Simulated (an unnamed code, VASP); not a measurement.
## Ba3ScTi4O12 in VASP and in the unnamed code

Contents of INCAR:

```
PREC = Accurate
ENCUT = 520
EDIFF = 1E-6
ISMEAR = -1
SIGMA = 0.01
LREAL = Auto
LASPH = T
NELM = 150
ALGO = Normal
ISIF = 2
LWAVE = F
LCHARG = F
ISPIN = 2
MAGMOM = 1 0 0 0 0 0 0 0 0 0 0 0 0 0 0 0 0 0 0 0
LORBIT = 11
LMAXMIX = 4
GGA = PE
IBRION = 2
NSW = 60
EDIFFG = -0.03
KPAR = 4
```

KPOINTS

```
Automatic mesh
0
Gamma
  3 3 3
```

File POSCAR:

```
Ba3ScTi4O12
1.0
   -4.0060000000      4.0060000000      4.0060000000
    4.0060000000     -4.0060000000      4.0060000000
    4.0060000000      4.0060000000     -4.0060000000
Sc Ba Ti O
1 3 4 12
Direct
    0.5000000000      0.5000000000      0.5000000000
    0.0000000000      0.0000000000      0.5000000000
    0.0000000000      0.5000000000      0.0000000000
    0.5000000000      0.0000000000      0.0000000000
    0.0000000000      0.0000000000      0.0000000000
    0.5000000000      0.5000000000      0.0000000000
    0.5000000000      0.0000000000      0.5000000000
    0.0000000000      0.5000000000      0.5000000000
    0.0000000000      0.2500000000      0.2500000000
    0.5000000000      0.7500000000      0.2500000000
    0.5000000000      0.2500000000      0.7500000000
    0.0000000000      0.7500000000      0.7500000000
    0.2500000000      0.0000000000      0.2500000000
    0.7500000000      0.5000000000      0.2500000000
    0.7500000000      0.0000000000      0.7500000000
    0.2500000000      0.5000000000      0.7500000000
    0.2500000000      0.2500000000      0.0000000000
    0.7500000000      0.7500000000      0.0000000000
    0.7500000000      0.2500000000      0.5000000000
    0.2500000000      0.7500000000      0.5000000000
```

Input for the unnamed code:

```yaml
crystal:
  lattice:
    - [-4.006, 4.006, 4.006]
    - [4.006, -4.006, 4.006]
    - [4.006, 4.006, -4.006]
  atoms:
    - { symbol: Sc, position: [0.5, 0.5, 0.5], spin: 1.0 }
    - { symbol: Ba, position: [0.0, 0.0, 0.5] }
    - { symbol: Ba, position: [0.0, 0.5, 0.0] }
    - { symbol: Ba, position: [0.5, 0.0, 0.0] }
    - { symbol: Ti, position: [0.0, 0.0, 0.0] }
    - { symbol: Ti, position: [0.5, 0.5, 0.0] }
    - { symbol: Ti, position: [0.5, 0.0, 0.5] }
    - { symbol: Ti, position: [0.0, 0.5, 0.5] }
    - { symbol: O, position: [0.0, 0.25, 0.25] }
    - { symbol: O, position: [0.5, 0.75, 0.25] }
    - { symbol: O, position: [0.5, 0.25, 0.75] }
    - { symbol: O, position: [0.0, 0.75, 0.75] }
    - { symbol: O, position: [0.25, 0.0, 0.25] }
    - { symbol: O, position: [0.75, 0.5, 0.25] }
    - { symbol: O, position: [0.75, 0.0, 0.75] }
    - { symbol: O, position: [0.25, 0.5, 0.75] }
    - { symbol: O, position: [0.25, 0.25, 0.0] }
    - { symbol: O, position: [0.75, 0.75, 0.0] }
    - { symbol: O, position: [0.75, 0.25, 0.5] }
    - { symbol: O, position: [0.25, 0.75, 0.5] }
magnetization:
  spin_polarized: true
kpoints:
  mp_grid: { grid: [3, 3, 3] }
scf:
  occupations: { method: fermi_dirac, width: 0.01 }
hamiltonian:
  xc: pbe
  pseudopotentials: { kind: paw }
output:
  forces: true
  stress: true
  populations: true
  efg:
    quadrupole_moments_barn: { Sc: -0.22, Ba: 0.236, Ti: 0.247, O: -0.02558 }
    contact_densities: true
relax:
  f_tol: 0.03
  max_steps: 40
```

Alike in both runs: task relaxation of the atoms; functional PBE; k mesh 3 × 3 × 3; occupations fermi-dirac, width 0.01 eV; collinear spin.

```csv
,VASP,unnamed code
version,VASP 6.6.1,unnamed code
potentials or method,"VASP PAW PBE potentials, release 64 (Sc_sv, Ba_sv, Ti_sv, O)","plane-wave PAW, scalar-relativistic"
plane-wave cutoff (eV),520,420
valence electrons in the cell,161,161
```

VASP gave:

| Item | Value |
| --- | --- |
| net moment per atom (μB) | 0.02 |
| size of the moment on the site where the two differ most (μB) | 0.03 |

Q: Which values does the unnamed code return?

A: net moment per atom (μB): 0.02; size of the moment on the site where the two differ most (μB): 0.02.

Site moments also hang on the region over which each program counts them. The unnamed code's warnings: stress scf threshold loose.

The k mesh is coarse, so the values compare programs but aren't converged. Spin-orbit coupling is off throughout.

Run times:

|  | VASP | unnamed code |
| --- | --- | --- |
| wall time | not given | 69 s |
| run on | 4 cores (one MPI rank each) | 1 thread |
| processor | Intel Xeon Platinum 8559C (Emerald Rapids) | Arm Neoverse V2 |
| launch command | `mpirun -np 4 vasp_std > vasp.out` | `dft run input.yaml --threads 1 --pin off --max-ram 3072MiB --backend cpu --events-out ev --progress --plain --runs-dir out` |

Each run was timed once on a shared host, so it is rough. The unnamed code's time covers its whole relaxation, of 4 steps. The unnamed code was a development build.
